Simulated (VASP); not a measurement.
# PbS (Cmc2_1) in VASP: notebook

PbS is run at these levels: LDA; tasks: single point.

Program: VASP 6.6.1. These are calculated values, not measurements. Logs are shortened: lines on timing, memory, paths and dates and some standing lists are left out, and cuts for length are marked.

**1. The cell of the first run**

Symmetry: Cmc2_1, No. 36, orthorhombic system. Conventional cell: a = 4.114 Å, b = 7.132 Å, c = 7.560 Å, α = 90.00°, β = 90.00°, γ = 90.00°. Within 3.8 Å of Pb (site symmetry m) lie 6 S at 2.84 to 3.26 Å and 2 Pb at 3.78 Å. S (site symmetry m) has 6 Pb at 2.84 to 3.26 Å within 3.7 Å.

**2. Single point, LDA**

INCAR reads:

```
PREC     = Accurate       # precision mode
ENCUT    = 500            # plane-wave cutoff, eV
EDIFF    = 1E-6           # SCF threshold, eV
ISMEAR   = 0              # smearing method
SIGMA    = 0.01           # smearing width, eV
LREAL    = F              # projectors in reciprocal space
LASPH    = T              # aspherical terms in the spheres
NELM     = 120            # most SCF steps
ALGO     = Normal         # electronic algorithm
ISIF     = 2              # what is computed and relaxed
LWAVE    = F              # write WAVECAR
LCHARG   = T              # write CHGCAR
LELF     = T              # ELF
LVHAR    = T            
NBANDS   = 28             # bands
GGA_COMPAT= F
```

KPOINTS reads:

```
Automatic mesh
0
Gamma
  5 5 3
```

POSCAR reads:

```
PbS
1.0
    2.0569418400     -3.5658292700      0.0000000000
    2.0569418400      3.5658292700      0.0000000000
    0.0000000000      0.0000000000      7.5599447400
Pb S
2 2
Direct
    0.0010316604      0.9989683396      0.4867318104
    0.9989683396      0.0010316604      0.9867318104
    0.6671454800      0.3328545200      0.6924681899
    0.3328545200      0.6671454800      0.1924681899
```

Potentials or basis: VASP PAW LDA potentials, release 64 (Pb_d, S).

Command:

```sh
$ cat potpaw_LDA.64/Pb_d/POTCAR potpaw_LDA.64/S/POTCAR > POTCAR
$ mpirun -np 1 vasp_std > vasp.out
```

OUTCAR:

```text
PREC = Accurate
   ENCUT = 500
   EDIFF = 1E-6
   ISMEAR = 0
   LREAL = F
   LASPH = T
   NELM = 120
   ISIF = 2

 ion  position               nearest neighbor table
   1  0.001  0.999  0.487-   3 2.84   3 2.84   3 2.84   4 3.25   4 3.26   4 3.26   2 3.78   2 3.78

   2  0.999  0.001  0.987-   4 2.84   4 2.84   4 2.84   3 3.25   3 3.26   3 3.26   1 3.78   1 3.78

   3  0.667  0.333  0.692-   1 2.84   1 2.84   1 2.84   2 3.25   2 3.26   2 3.26
   4  0.333  0.667  0.192-   2 2.84   2 2.84   2 2.84   1 3.25   1 3.26   1 3.26

  LATTYP: Found a base centered orthorhombic cell.
 ALAT       =     4.1138836800
 B/A-ratio  =     1.7335586260
 C/A-ratio  =     1.8376661394

  Lattice vectors:

 A1 = (   2.0569418400,  -3.5658292700,   0.0000000000)
 A2 = (   2.0569418400,   3.5658292700,   0.0000000000)
 A3 = (   0.0000000000,   0.0000000000,   7.5599447400)

Analysis of symmetry for initial positions (statically):
=====================================================================
 Subroutine PRICEL returns:
 Original cell was already a primitive cell.

 Routine SETGRP: Setting up the symmetry group for a
 base centered orthorhombic supercell.

 Subroutine GETGRP returns: Found  4 space group operations
 (whereof  2 operations were pure point group operations)
 out of a pool of  8 trial point group operations.

The static configuration has the point symmetry C_1h.
 The point group associated with its full space group is C_2v.

Analysis of symmetry for dynamics (positions and initial velocities):
=====================================================================
 Subroutine PRICEL returns:
 Original cell was already a primitive cell.

 Routine SETGRP: Setting up the symmetry group for a
 base centered orthorhombic supercell.

 Subroutine GETGRP returns: Found  4 space group operations
 (whereof  2 operations were pure point group operations)
 out of a pool of  8 trial point group operations.

The dynamic configuration has the point symmetry C_1h.
 The point group associated with its full space group is C_2v.

 Subroutine INISYM returns: Found  4 space group operations
 (whereof  2 operations are pure point group operations),
 and found     1 'primitive' translations

----------------------------------------------------------------------------------------

                                     Primitive cell

  volume of cell :     110.8999

  direct lattice vectors                    reciprocal lattice vectors
[... 84 lines left out ...]
   EDIFF  = 0.1E-05   stopping-criterion for ELM
   LREAL  =      F    real-space projection
   EDIFFG = 0.1E-04   stopping-criterion for IOM
   NSW    =      0    number of steps for IOM
   IBRION =     -1    ionic relax: 0-MD 1-quasi-New 2-CG
   NFREE  =      0    steps in history (QN), initial steepest desc. (CG)
   ISIF   =      2    stress and relaxation
   ISYM   =      2    0-nonsym 1-usesym 2-fastsym
   POTIM  = 0.5000    time-step for ionic-motion
   TEBEG  =    0.0;   TEEND  =   0.0 temperature during run
   PSTRESS=    0.0 pullay stress
   NELECT =      40.0000    total number of electrons
   NUPDOWN=      -1.0000    fix difference up-down
   EMIN   =  10.00;   EMAX   =-10.00  energy-range for DOS
   EFERMI =   0.00;   METHOD = LEGACY
   ISMEAR =     0;   SIGMA  =   0.01  broadening in eV -4-tet -1-fermi 0-gaus
   EFERMI_NEDOS =   21; number of points for ismear=-14 and -15
   IALGO  =     38    algorithm
   IMIX   =      4    mixing-type and parameters
     AMIX     =   0.40;   BMIX     =  1.00
     AMIX_MAG =   1.60;   BMIX_MAG =  1.00
  volume/ion in A,a.u.               =      27.72       187.10
  Fermi-wavevector in a.u.,A,eV,Ry     =   1.165336  2.202165 18.476815  1.358008
  Thomas-Fermi vector in A             =   2.301863
   LORBIT       =      0    0 simple, 1 ext, 2 COOP (PROOUT), +10 PAW based schemes
   GGA     = CA    functional components
   LHFCALC =     F    Hartree Fock is set to
   AEXX    =    0.0000 exact exchange contribution
   IVDW    =     0    specifies the selected vdW correction
   LEPSILON=     F    determine dielectric tensor
   LRPA    =     F    only Hartree local field effects (RPA)
 non-spin polarized calculation
 Gauss-broadening in eV      SIGMA  =   0.01
  energy-cutoff  :      500.00
  volume of cell :      110.90
 maximum number of plane-waves:      2841
 NGX is ok and might be reduce to    30

 number of electron      40.0000000 magnetization

 Free energy of the ion-electron system (eV)
  ---------------------------------------------------
  ext. energy  EPLUGINS =         0.00000000
  ---------------------------------------------------
  free energy    TOTEN  =       -19.63354982 eV

  energy without entropy =      -19.63354982  energy(sigma->0) =      -19.63354982

 E-fermi :   4.7445     XC(G=0):  -9.7199

 val. band max:        4.6689854243   @ k =   0.0000   0.0000   0.0000
 cond. band min:       5.3681182815   @ k =   0.4000   0.0000   0.0000
 fundamental gap:      0.6991328573
 Fermi energy:         4.7444884971

 k-point     1 :       0.0000    0.0000    0.0000
  band No.  band energies     occupation
      1     -11.9272      2.00000
      2     -11.8861      2.00000
      3     -11.8858      2.00000
      4     -11.8712      2.00000
      5     -11.8709      2.00000
      6     -11.8451      2.00000
[... 547 lines left out ...]
     27      11.2421      0.00000
     28      11.9494      0.00000

------------------------ aborting loop because EDIFF is reached ----------------------------------------

  FORCE on cell =-STRESS in cart. coord.  units (eV):
  Direction    XX          YY          ZZ          XY          YZ          ZX
  --------------------------------------------------------------------------------------
  -------------------------------------------------------------------------------------
  Total       -2.2181268     -2.2407924     -2.5302399      0.0000000      0.0000000      0.0000000
  in kB      -32.0454058    -32.3728577    -36.5545221      0.0000000      0.0000000      0.0000000
  external PRESSURE =     -33.6575952 kB  Pullay stress =       0.0000000 kB

 VOLUME and BASIS-vectors are now :
 -----------------------------------------------------------------------------
  energy-cutoff  :      500.00
  volume of cell :      110.90
      direct lattice vectors                 reciprocal lattice vectors
     2.056941840 -3.565829270  0.000000000     0.243079308 -0.140219837  0.000000000
     2.056941840  3.565829270  0.000000000     0.243079308  0.140219837  0.000000000
     0.000000000  0.000000000  7.559944740     0.000000000  0.000000000  0.132276099

 POSITION                                       TOTAL-FORCE (eV/Angst)
 -----------------------------------------------------------------------------------
      2.05694      3.55847      3.67967         0.000000      0.005376      0.070135
      2.05694     -3.55847      7.45964         0.000000     -0.005376      0.070135
      2.05694     -1.19202      5.23502         0.000000     -0.003358     -0.070135
      2.05694      1.19202      1.45505         0.000000      0.003358     -0.070135
 -----------------------------------------------------------------------------------
    total drift:                               -0.000000      0.000000     -0.001835

  FREE ENERGIE OF THE ION-ELECTRON SYSTEM (eV)
  ---------------------------------------------------
  free  energy   TOTEN  =       -19.6335498202 eV

  energy  without entropy=      -19.6335498202  energy(sigma->0) =      -19.63354982
```

Wall time 35 s (1 thread of AMD EPYC 7R13 (Zen 3), shared host); peak memory 0.16 GiB.

Results:

| Property | Result |
| --- | --- |
| Free energy | -19.6335 eV |
| Pressure | -3.4 GPa |
| Largest force | 0.070 eV/Å |
| Band gap on the k mesh | 0.70 eV (least direct gap 1.15 eV) |

Forces in eV/Å, atoms in the order of the input:
```
Pb   0.000  0.005  0.070
Pb   0.000 -0.005  0.070
S    0.000 -0.003 -0.070
S    0.000  0.003 -0.070
```

Caveat: the cell stands under tension; spin-orbit coupling is left out, which moves the levels of the heavy elements. A k mesh can miss the band edges.

**3. Single point, LDA**

INCAR reads:

```
SYSTEM = PbS
  PREC = Accurate
  ENCUT = 500
  EDIFF = 1E-6
  ISMEAR = 0
  SIGMA = 0.01
  LREAL = .False.
  LASPH = .True.
  NELM = 120
  ALGO = Normal
  ISIF = 2
  LWAVE = .False.
  LCHARG = .False.
  NBANDS = 28
  GGA_COMPAT = .False.
```

KPOINTS reads:

```
Automatic mesh
0
Gamma
  5 5 3
  0 0 0
```

POSCAR is that of step 2.

Potentials or basis: VASP PAW LDA potentials, release 64 (Pb_d, S).

Command:

```sh
$ cat potpaw_LDA.64/Pb_d/POTCAR potpaw_LDA.64/S/POTCAR > POTCAR
$ mpirun -np 1 vasp_std > vasp.out
```

OUTCAR:

```text
SYSTEM = PbS
   PREC = Accurate
   ENCUT = 500
   EDIFF = 1E-6
   ISMEAR = 0
   LREAL = .False.
   LASPH = .True.
   NELM = 120
   ISIF = 2

 ion  position               nearest neighbor table
   1  0.001  0.999  0.487-   3 2.84   3 2.84   3 2.84   4 3.25   4 3.26   4 3.26   2 3.78   2 3.78

   2  0.999  0.001  0.987-   4 2.84   4 2.84   4 2.84   3 3.25   3 3.26   3 3.26   1 3.78   1 3.78

   3  0.667  0.333  0.692-   1 2.84   1 2.84   1 2.84   2 3.25   2 3.26   2 3.26
   4  0.333  0.667  0.192-   2 2.84   2 2.84   2 2.84   1 3.25   1 3.26   1 3.26

[... 754 lines left out ...]
  --------------------------------------------------------------------------------------
  -------------------------------------------------------------------------------------
  Total       -2.2181268     -2.2407924     -2.5302399      0.0000000      0.0000000      0.0000000
  in kB      -32.0454058    -32.3728577    -36.5545221      0.0000000      0.0000000      0.0000000
  external PRESSURE =     -33.6575952 kB  Pullay stress =       0.0000000 kB

 VOLUME and BASIS-vectors are now :
 -----------------------------------------------------------------------------
  energy-cutoff  :      500.00
  volume of cell :      110.90
      direct lattice vectors                 reciprocal lattice vectors
     2.056941840 -3.565829270  0.000000000     0.243079308 -0.140219837  0.000000000
     2.056941840  3.565829270  0.000000000     0.243079308  0.140219837  0.000000000
     0.000000000  0.000000000  7.559944740     0.000000000  0.000000000  0.132276099

 POSITION                                       TOTAL-FORCE (eV/Angst)
 -----------------------------------------------------------------------------------
      2.05694      3.55847      3.67967         0.000000      0.005376      0.070135
      2.05694     -3.55847      7.45964         0.000000     -0.005376      0.070135
      2.05694     -1.19202      5.23502         0.000000     -0.003358     -0.070135
      2.05694      1.19202      1.45505         0.000000      0.003358     -0.070135
 -----------------------------------------------------------------------------------
    total drift:                               -0.000000      0.000000     -0.001835

  FREE ENERGIE OF THE ION-ELECTRON SYSTEM (eV)
  ---------------------------------------------------
  free  energy   TOTEN  =       -19.6335498202 eV

  energy  without entropy=      -19.6335498202  energy(sigma->0) =      -19.63354982
```

OSZICAR:

```text
N       E                     dE             d eps       ncg     rms          rms(c)
DAV:   1     0.405700059401E+03    0.40570E+03   -0.18194E+04  1008   0.147E+03
DAV:   2     0.265669673913E+02   -0.37913E+03   -0.36742E+03  1020   0.392E+02
DAV:   3    -0.183295233913E+02   -0.44896E+02   -0.43770E+02  1304   0.152E+02
DAV:   4    -0.205188637429E+02   -0.21893E+01   -0.21810E+01  1204   0.352E+01
DAV:   5    -0.206105354503E+02   -0.91672E-01   -0.91663E-01  1416   0.741E+00    0.626E+00
DAV:   6    -0.196481277108E+02    0.96241E+00   -0.24939E+00  1408   0.998E+00    0.401E+00
DAV:   7    -0.196434855008E+02    0.46422E-02   -0.33493E-01  1120   0.235E+00    0.247E+00
DAV:   8    -0.196374274196E+02    0.60581E-02   -0.60232E-02  1276   0.181E+00    0.832E-01
DAV:   9    -0.196334089357E+02    0.40185E-02   -0.15613E-02  1416   0.883E-01    0.133E-01
DAV:  10    -0.196335414803E+02   -0.13254E-03   -0.10425E-03  1084   0.155E-01    0.498E-02
DAV:  11    -0.196335516717E+02   -0.10191E-04   -0.74556E-05  1380   0.526E-02    0.162E-02
DAV:  12    -0.196335499254E+02    0.17463E-05   -0.10339E-05   984   0.159E-02    0.128E-02
DAV:  13    -0.196335498202E+02    0.10521E-06   -0.19977E-06   800   0.888E-03
   1 F= -.19633550E+02 E0= -.19633550E+02  d E =-.131364E-28
```

stdout:

```text
POSCAR found type information on POSCAR PbS
 POSCAR found :  2 types and       4 ions
 scaLAPACK will be used
 LDA part: xc-table for (Slater(with rela. corr.)+CA(PZ))
 , standard interpolation
 POSCAR, INCAR and KPOINTS ok, starting setup
 FFT: planning ... GRIDC
 FFT: planning ... GRID_SOFT
 FFT: planning ... GRID
 WAVECAR not read
 entering main loop
```

Run time: 32 s. Hardware: 1 thread of AMD EPYC 7R13 (Zen 3), shared host; peak memory 0.17 GiB.

Results:

* Free energy: -19.6335 eV
* Pressure: -3.4 GPa
* Largest force: 0.070 eV/Å
* Band gap on the k mesh: 0.70 eV (least direct gap 1.15 eV)

Forces in eV/Å, atoms in the order of the input:
```
Pb   0.000  0.005  0.070
Pb   0.000 -0.005  0.070
S    0.000 -0.003 -0.070
S    0.000  0.003 -0.070
```

Stress tensor (GPa, compression positive):
```
-3.20  0.00  0.00
 0.00 -3.24  0.00
 0.00  0.00 -3.66
```

Caveat: the cell stands under tension; spin-orbit coupling is left out, which moves the levels of the heavy elements.
